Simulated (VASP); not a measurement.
# As (I4/mmm) in VASP: a series of runs

As is run at these levels: PBE; tasks: single point, relaxation of cell and atoms.

All numbers are computed with VASP 6.6.1; they aren't measurements. Logs are shortened: lines on timing, memory, paths and dates and some standing lists are left out, and cuts for length are marked.

### 1 The cell of the first run

The structure is tetragonal, space group I4/mmm (No. 139). Conventional cell: a = 2.735 Å, b = 2.735 Å, c = 11.676 Å, α = 90.00°, β = 90.00°, γ = 90.00°. Within 3.4 Å of As (site symmetry 4mm) lie 5 As at 2.60 to 2.74 Å.

### 2 Single point, PBE (atoms taken out, then relaxed in part)

INCAR reads:

```
PREC     = Accurate       # precision mode
ENCUT    = 520            # plane-wave cutoff, eV
EDIFF    = 1E-6           # SCF threshold, eV
ISMEAR   = 0              # smearing method
SIGMA    = 0.1            # smearing width, eV
LREAL    = False          # projectors in reciprocal space
LASPH    = True           # aspherical terms in the spheres
NELM     = 60             # most SCF steps
ALGO     = Normal         # electronic algorithm
ISIF     = 2              # what is computed and relaxed
LWAVE    = False          # write WAVECAR
LCHARG   = False          # write CHGCAR
GGA      = PE             # functional
NBANDS   = 12             # bands
```

KPOINTS reads:

```
Automatic mesh
0
Gamma
  6 6 6
```

POSCAR reads:

```
As
1.0
   -1.3676643801      1.3676643801      5.8379365644
    1.3676643801     -1.3676643801      5.8379365644
    1.3676643801      1.3676643801     -5.8379365644
As
2
Direct
    0.1114344216      0.1114344216      0.0000000000
    0.8885655784      0.8885655784      0.0000000000
```

Potentials or basis: VASP PAW PBE potentials, release 64 (As).

Started as:

```bash
$ cat potpaw_PBE.64/As/POTCAR > POTCAR
$ mpirun -np 1 vasp_std > vasp.out
```

OUTCAR:

```text
PREC = Accurate
   ENCUT = 520
   EDIFF = 1E-6
   ISMEAR = 0
   LREAL = False
   LASPH = True
   NELM = 60
   ISIF = 2
   GGA = PE

 ion  position               nearest neighbor table
   1  0.111  0.111  0.000-   2 2.60
   2  0.889  0.889  0.000-   1 2.60

  LATTYP: Found a body centered tetragonal cell.
 ALAT       =     2.7353287602
 C/A-ratio  =     4.2685447171

  Lattice vectors:

 A1 = (  -1.3676643801,   1.3676643801,   5.8379365644)
 A2 = (   1.3676643801,  -1.3676643801,   5.8379365644)
 A3 = (   1.3676643801,   1.3676643801,  -5.8379365644)

Analysis of symmetry for initial positions (statically):
=====================================================================
 Subroutine PRICEL returns:
 Original cell was already a primitive cell.

 Routine SETGRP: Setting up the symmetry group for a
 body centered tetragonal supercell.

 Subroutine GETGRP returns: Found 16 space group operations
 (whereof 16 operations were pure point group operations)
 out of a pool of 16 trial point group operations.

The static configuration has the point symmetry D_4h.

Analysis of symmetry for dynamics (positions and initial velocities):
=====================================================================
 Subroutine PRICEL returns:
 Original cell was already a primitive cell.

 Routine SETGRP: Setting up the symmetry group for a
 body centered tetragonal supercell.

 Subroutine GETGRP returns: Found 16 space group operations
 (whereof 16 operations were pure point group operations)
 out of a pool of 16 trial point group operations.

The dynamic configuration has the point symmetry D_4h.

 Subroutine INISYM returns: Found 16 space group operations
 (whereof 16 operations are pure point group operations),
 and found     1 'primitive' translations

----------------------------------------------------------------------------------------

                                     Primitive cell

  volume of cell :      43.6796

  direct lattice vectors                    reciprocal lattice vectors
    -1.367664380  1.367664380  5.837936564     0.000000000  0.365586768  0.085646700
     1.367664380 -1.367664380  5.837936564     0.365586768  0.000000000  0.085646700
     1.367664380  1.367664380 -5.837936564     0.365586768  0.365586768  0.000000000

  length of vectors
     6.150001223  6.150001223  6.150001223     0.375485075  0.375485075  0.517017765

  position of ions in fractional coordinates (direct lattice)
     0.111434422  0.111434422  0.000000000
     0.888565578  0.888565578  0.000000000

  ion indices of the primitive-cell ions
   primitive index   ion index
                 1           1
                 2           2

----------------------------------------------------------------------------------------

 KPOINTS: Automatic mesh

Automatic generation of k-mesh.
 Grid dimensions read from file:
 generate k-points for:    6    6    6

 Generating k-lattice:

  Cartesian coordinates                     Fractional coordinates (reciprocal lattice)
     0.000000000  0.060931128  0.014274450     0.166666667  0.000000000  0.000000000
     0.060931128  0.000000000  0.014274450     0.000000000  0.166666667  0.000000000
     0.060931128  0.060931128  0.000000000     0.000000000  0.000000000  0.166666667

  Length of vectors
     0.062580846  0.062580846  0.086169628

  Shift w.r.t. Gamma in fractional coordinates (k-lattice)
     0.000000000  0.000000000  0.000000000

 Subroutine IBZKPT returns following result:
 ===========================================

 Found     30 irreducible k-points:

 Following reciprocal coordinates:
            Coordinates               Weight
  0.000000  0.000000  0.000000      1.000000
  0.166667  0.000000  0.000000      8.000000
  0.333333  0.000000  0.000000      8.000000
  0.500000  0.000000  0.000000      4.000000
  0.166667  0.166667  0.000000      8.000000
  0.333333  0.166667  0.000000     16.000000
[... 16 lines left out ...]
 -0.333333 -0.333333  0.166667      8.000000
 -0.166667 -0.333333  0.166667      8.000000
 [... further k-points ...]
   k-points           NKPTS =     30   k-points in BZ     NKDIM =     30   number of bands    NBANDS=     12
   number of dos      NEDOS =    301   number of ions     NIONS =      2
   total plane-waves  NPLWV = 110592
   dimension x,y,z NGX =    48 NGY =   48 NGZ =   48
   dimension x,y,z NGXF=    96 NGYF=   96 NGZF=   96
   ions per type =               2
   NGX,Y,Z   is equivalent  to a cutoff of  12.98, 12.98, 12.98 a.u.
   NGXF,Y,Z  is equivalent  to a cutoff of  25.95, 25.95, 25.95 a.u.
 SYSTEM =  unknown system
   PREC   = accura    normal or accurate (medium, high low for compatibility)
   ISTART =      0    job   : 0-new  1-cont  2-samecut
   ICHARG =      2    charge: 1-file 2-atom 10-const
   ISPIN  =      1    spin polarized calculation?
   LNONCOLLINEAR =      F non collinear calculations
   LSORBIT =      F    spin-orbit coupling
   LASPH  =      T    aspherical Exc in radial PAW
   ENCUT  =  520.0 eV  38.22 Ry    6.18 a.u.  11.43 11.43 11.43*2*pi/ulx,y,z
   NELM   =     60;   NELMIN=  2; NELMDL= -5     # of ELM steps
   EDIFF  = 0.1E-05   stopping-criterion for ELM
   LREAL  =      F    real-space projection
   EDIFFG = 0.1E-04   stopping-criterion for IOM
   NSW    =      0    number of steps for IOM
   IBRION =     -1    ionic relax: 0-MD 1-quasi-New 2-CG
   NFREE  =      0    steps in history (QN), initial steepest desc. (CG)
   ISIF   =      2    stress and relaxation
   ISYM   =      2    0-nonsym 1-usesym 2-fastsym
   POTIM  = 0.5000    time-step for ionic-motion
   TEBEG  =    0.0;   TEEND  =   0.0 temperature during run
   PSTRESS=    0.0 pullay stress
   NELECT =      10.0000    total number of electrons
   NUPDOWN=      -1.0000    fix difference up-down
   EMIN   =  10.00;   EMAX   =-10.00  energy-range for DOS
   EFERMI =   0.00;   METHOD = LEGACY
   ISMEAR =     0;   SIGMA  =   0.10  broadening in eV -4-tet -1-fermi 0-gaus
   EFERMI_NEDOS =   21; number of points for ismear=-14 and -15
   IALGO  =     38    algorithm
   IMIX   =      4    mixing-type and parameters
     AMIX     =   0.40;   BMIX     =  1.00
     AMIX_MAG =   1.60;   BMIX_MAG =  1.00
  volume/ion in A,a.u.               =      21.84       147.38
  Fermi-wavevector in a.u.,A,eV,Ry     =   1.001495  1.892551 13.646532  1.002992
  Thomas-Fermi vector in A             =   2.133921
   LORBIT       =      0    0 simple, 1 ext, 2 COOP (PROOUT), +10 PAW based schemes
   GGA     = PE    functional components
   LHFCALC =     F    Hartree Fock is set to
   AEXX    =    0.0000 exact exchange contribution
   IVDW    =     0    specifies the selected vdW correction
   LEPSILON=     F    determine dielectric tensor
   LRPA    =     F    only Hartree local field effects (RPA)
 non-spin polarized calculation
 Gauss-broadening in eV      SIGMA  =   0.10
  energy-cutoff  :      520.00
  volume of cell :       43.68
 maximum number of plane-waves:      1189
 NGX is ok and might be reduce to    48
   NGX = 23   NGY = 23   NGZ = 23

 number of electron      10.0000000 magnetization

 Free energy of the ion-electron system (eV)
  ---------------------------------------------------
  ext. energy  EPLUGINS =         0.00000000
  ---------------------------------------------------
  free energy    TOTEN  =        -9.08193427 eV

  energy without entropy =       -9.07462036  energy(sigma->0) =       -9.07827732

 E-fermi :   5.0826     XC(G=0):  -9.9534

 val. band max:        4.9910134220   @ k =   0.3333   0.3333   0.1667
 cond. band min:       5.1023426487   @ k =   0.3333   0.1667   0.1667
 fundamental gap:      0.1113292267
 Fermi energy:         5.0825825609

 k-point     1 :       0.0000    0.0000    0.0000
  band No.  band energies     occupation
      1      -9.5605      2.00000
      2      -7.0483      2.00000
      3      -1.0596      2.00000
      4       7.4910      0.00000
      5       9.3850      0.00000
      6       9.3850      0.00000
      7      10.4630      0.00000
      8      10.4630      0.00000
      9      12.2069      0.00000
     10      13.9012      0.00000
     11      14.9793      0.00000
     12      15.2731      0.00000

 k-point     2 :       0.1667    0.0000    0.0000
  band No.  band energies     occupation
      1      -9.0510      2.00000
      2      -6.6086      2.00000
      3      -0.4668      2.00000
      4       5.4802      0.00000
      5       6.6133      0.00000
      6       7.6833      0.00000
      7       9.7736      0.00000
      8      10.9215      0.00000
      9      12.9752      0.00000
     10      14.9998      0.00000
     11      16.2669      0.00000
     12      16.6520      0.00000

 k-point     3 :       0.3333    0.0000    0.0000
  band No.  band energies     occupation
      1      -7.6417      2.00000
      2      -5.3820      2.00000
      3       0.6861      2.00000
      4       1.3352      2.00000
      5       2.4715      2.00000
      6       7.6183      0.00000
      7      10.7455      0.00000
      8      11.8017      0.00000
      9      12.0463      0.00000
     10      13.9292      0.00000
     11      16.4543      0.00000
     12      17.0137      0.00000
[... 286 lines left out ...]
 k-point    23 :      -0.3333   -0.3333    0.1667
  band No.  band energies     occupation
      1      -8.3628      2.00000
      2      -6.5920      2.00000
      3       1.3125      2.00000
      4       5.4545      0.00000
      5       5.4572      0.00000
      6       5.9600      0.00000
      7       7.2300      0.00000
      8       8.0311      0.00000
      9      14.9263      0.00000
     10      15.8464      0.00000
     11      16.6764      0.00000
     12      18.9176      0.00000

 k-point    24 :      -0.1667   -0.3333    0.1667
  band No.  band energies     occupation
      1      -8.9326      2.00000
      2      -6.9121      2.00000
      3       0.2960      2.00000
      4       5.3029      0.00184
      5       5.9026      0.00000
      6       7.0348      0.00000
      7       9.6459      0.00000
      8      11.1228      0.00000
      9      14.3524      0.00000
     10      15.1172      0.00000
     11      15.6811      0.00000
     12      16.9469      0.00000

 [... further k-points ...]

------------------------ aborting loop because EDIFF is reached ----------------------------------------

  FORCE on cell =-STRESS in cart. coord.  units (eV):
  Direction    XX          YY          ZZ          XY          YZ          ZX
  --------------------------------------------------------------------------------------
  -------------------------------------------------------------------------------------
  Total        0.0363313      0.0363313      0.0822148      0.0000000     -0.0000000      0.0000000
  in kB        1.3326396      1.3326396      3.0156567      0.0000000     -0.0000000      0.0000000
  external PRESSURE =       1.8936453 kB  Pullay stress =       0.0000000 kB

 VOLUME and BASIS-vectors are now :
 -----------------------------------------------------------------------------
  energy-cutoff  :      520.00
  volume of cell :       43.68
      direct lattice vectors                 reciprocal lattice vectors
    -1.367664380  1.367664380  5.837936564     0.000000000  0.365586768  0.085646700
     1.367664380 -1.367664380  5.837936564     0.365586768  0.000000000  0.085646700
     1.367664380  1.367664380 -5.837936564     0.365586768  0.365586768  0.000000000

 POSITION                                       TOTAL-FORCE (eV/Angst)
 -----------------------------------------------------------------------------------
      0.00000      0.00000      1.30109         0.000000      0.000000      0.032664
      0.00000      0.00000     10.37478        -0.000000     -0.000000     -0.032664
 -----------------------------------------------------------------------------------
    total drift:                               -0.000000      0.000000     -0.000000

  FREE ENERGIE OF THE ION-ELECTRON SYSTEM (eV)
  ---------------------------------------------------
  free  energy   TOTEN  =        -9.0819342702 eV

  energy  without entropy=       -9.0746203634  energy(sigma->0) =       -9.07827732
```

Wall time 69 s (1 thread of Intel Xeon 8259CL, shared host); peak memory 0.29 GiB.

Results:

| Property | Result |
| --- | --- |
| Free energy | -9.0819 eV |
| Pressure | 0.2 GPa |
| Largest force | 0.033 eV/Å |
| Band gap on the k mesh | zero (bands 5 and 6 overlap by 6.56 eV) |

Forces in eV/Å, atoms in the order of the input:
```
As   0.000  0.000  0.033
As   0.000  0.000 -0.033
```

Caveat: the k points lie up to 0.39 Å⁻¹ apart, too coarse for converged energies and pressures of a metal; the cell differs from its parent crystal (atoms taken out, then relaxed in part).

### 3 Single point, PBE (atoms taken out, then relaxed in part)

INCAR reads:

```
SYSTEM = As
  PREC = Accurate
  ENCUT = 520
  EDIFF = 1E-7
  ISMEAR = 0
  SIGMA = 0.1
  LREAL = .FALSE.
  LASPH = .TRUE.
  NELM = 60
  ALGO = Normal
  ISIF = 2
  LWAVE = .FALSE.
  LCHARG = .FALSE.
  GGA = PE
  NBANDS = 12
```

KPOINTS reads:

```
Automatic mesh
0
G
  18 18 18
  0 0 0
```

POSCAR reads:

```
As
1.0
   -1.3832414735      1.3832414735      5.7088919888
    1.3832414735     -1.3832414735      5.7088919888
    1.3832414735      1.3832414735     -5.7088919888
As
2
Direct
    0.1087246159      0.1087246159      0.0000000000
    0.8912753841      0.8912753841      0.0000000000
```

Potentials or basis: VASP PAW PBE potentials, release 64 (As).

Started as:

```bash
$ cat potpaw_PBE.64/As/POTCAR > POTCAR
$ mpirun -np 1 vasp_std > vasp.out
```

Wall time 15 min (1 thread of Intel Xeon 8259CL, shared host); peak memory 0.47 GiB.

It converged, with:

```yaml
Free_energy: -9.0588 eV
Pressure: 0.2 GPa
Largest_force: 0.052 eV/Å
Band_gap_on_the_k_mesh: zero (bands 5 and 6 overlap by 6.00 eV)
```

Forces in eV/Å, atoms in the order of the input:
```
As   0.000  0.000  0.052
As   0.000  0.000 -0.052
```

Stress tensor (GPa, compression positive):
```
0.15 0.00 0.00
0.00 0.15 0.00
0.00 0.00 0.44
```

Levels at points of the mesh, in eV from the Fermi level:
| k point | band 1 | band 2 | band 3 | band 4 | band 5 | band 6 | band 7 | band 8 | band 9 | band 10 |
| --- | --- | --- | --- | --- | --- | --- | --- | --- | --- | --- |
| (0.00, 0.00, 0.00) | -14.52 | -11.55 | -5.92 | 3.39 | 4.07 | 4.07 | 5.48 | 5.48 | 7.74 | 8.74 |
| (0.50, 0.00, 0.00) | -11.58 | -9.02 | -6.26 | -4.50 | -2.18 | 2.36 | 5.96 | 5.97 | 7.71 | 8.54 |
| (0.50, 0.50, 0.00) | -8.71 | -5.84 | -4.01 | -3.69 | -2.31 | -1.68 | -0.15 | 3.14 | 4.49 | 6.34 |
| (0.50, 0.50, 0.50) | -14.22 | -12.35 | -3.48 | -0.94 | 3.80 | 3.80 | 5.98 | 5.98 | 8.37 | 9.11 |

Caveat: the cell differs from its parent crystal (atoms taken out, then relaxed in part).

### 4 Relaxation of cell and atoms, PBE (atoms taken out)

INCAR reads:

```
ALGO = Normal ; EDIFF = 1E-6
EDIFFG = -0.025 ; ENCUT = 600
GGA = PE ; IBRION = 2
ISIF = 3 ; ISMEAR = 0
LASPH = T ; LCHARG = F
LREAL = F ; LWAVE = F
NELM = 100 ; NSW = 90
PREC = Accurate ; SIGMA = 0.1
```

KPOINTS reads:

```
k-points
0
Gamma
  18 18 18
```

POSCAR reads:

```
As
1.0
   -1.3676643801      1.3676643801      5.8379365644
    1.3676643801     -1.3676643801      5.8379365644
    1.3676643801      1.3676643801     -5.8379365644
As
2
Direct
    0.1114344216      0.1114344216      0.0000000000
    0.8885655784      0.8885655784      0.0000000000
```

Started as:

```bash
$ cat potpaw_PBE.64/As/POTCAR > POTCAR
$ mpirun -np 1 vasp_std > vasp.out
```

It took 59 min on 1 thread of Intel Xeon 8259CL, shared host; peak memory 0.54 GiB.

Results (log left out):

```
Free energy                           : -9.0588 eV
Relaxed volume                        : 21.75 Å³/atom
Relaxed cell                          : a = 6.007 Å, b = 6.007 Å, c = 6.007 Å, α = 153.37°, β = 153.37°, γ = 38.02°
Space group after relaxing (to 0.1 Å) : I4/mmm (No. 139)
Energy gained by relaxing             : 17.6 meV/atom
Ionic steps                           : 7
Pressure after relaxing               : 0.0 GPa
Largest force after relaxing          : 0.022 eV/Å
Band gap on the k mesh                : zero (bands 5 and 6 overlap by 6.03 eV)
```

Forces on the atoms (eV/Å):
```
As   0.000  0.000 -0.022
As   0.000  0.000  0.022
```

The path:
```csv
step,energy change (eV),largest force (eV/Å),pressure (GPa),volume (Å³)
1,0.0000,0.4563,-1.07,43.68
2,-0.0319,0.1209,1.39,42.74
3,-0.0329,0.0142,1.01,42.87
4,-0.0350,0.0047,-0.15,43.60
5,-0.0352,0.0057,0.13,43.43
6,-0.0353,0.0328,-0.04,43.52
7,-0.0353,0.0224,0.01,43.49
```

Final structure:
```
As
1.0
    -1.38365    1.38365    5.67962
     1.38365   -1.38365    5.67962
     1.38365    1.38365   -5.67962
As
2
Cartesian
  0.0000 0.0000 1.2465
  0.0000 0.0000 10.1128
```

Levels at points of the mesh, in eV from the Fermi level:
```tsv
k point	band 2	band 3	band 4	band 5	band 6	band 7	band 8	band 9
(0.00, 0.00, 0.00)	-11.54	-5.95	3.45	4.10	4.10	5.45	5.45	7.87
(0.50, 0.00, 0.00)	-9.04	-6.23	-4.53	-2.15	2.32	5.98	6.02	7.69
(0.50, 0.50, 0.00)	-5.86	-4.01	-3.65	-2.34	-1.67	-0.16	3.17	4.43
(0.50, 0.50, 0.50)	-12.38	-3.40	-0.98	3.81	3.81	5.98	5.98	8.37
```

Caveat: the cell differs from its parent crystal (atoms taken out).

### 5 The runs side by side

| task | cell | k mesh | cutoff (eV) | gap on the mesh (eV) | pressure (GPa) | largest force (eV/Å) |
| --- | --- | --- | --- | --- | --- | --- |
| single point | a = 6.150 Å, angles 154.3, 154.3, 36.7°, 2 atoms, atomic positions A | 6 × 6 × 6 | 520 | none | 0.2 | 0.03 |
| single point | a = 6.035 Å, angles 153.5, 153.5, 37.8°, 2 atoms, atomic positions B | 18 × 18 × 18 | 520 | none | 0.2 | 0.05 |
| relaxation of cell and atoms | relaxed from a = 6.150 Å, angles 154.3, 154.3, 36.7°, 2 atoms, atomic positions A | 18 × 18 × 18 | 600 | none | 0.0 | 0.02 |

Alike in all rows: level PBE; potentials or basis VASP PAW PBE potentials, release 64 (As); no spin polarisation; smearing gaussian 0.1 eV.

Caveats: some runs use coarse meshes.

Total energies depend on the potentials used, so only differences within one code and one set of settings carry meaning.

The gap in the log of VASP goes by the Fermi energy; the results here count the filled bands.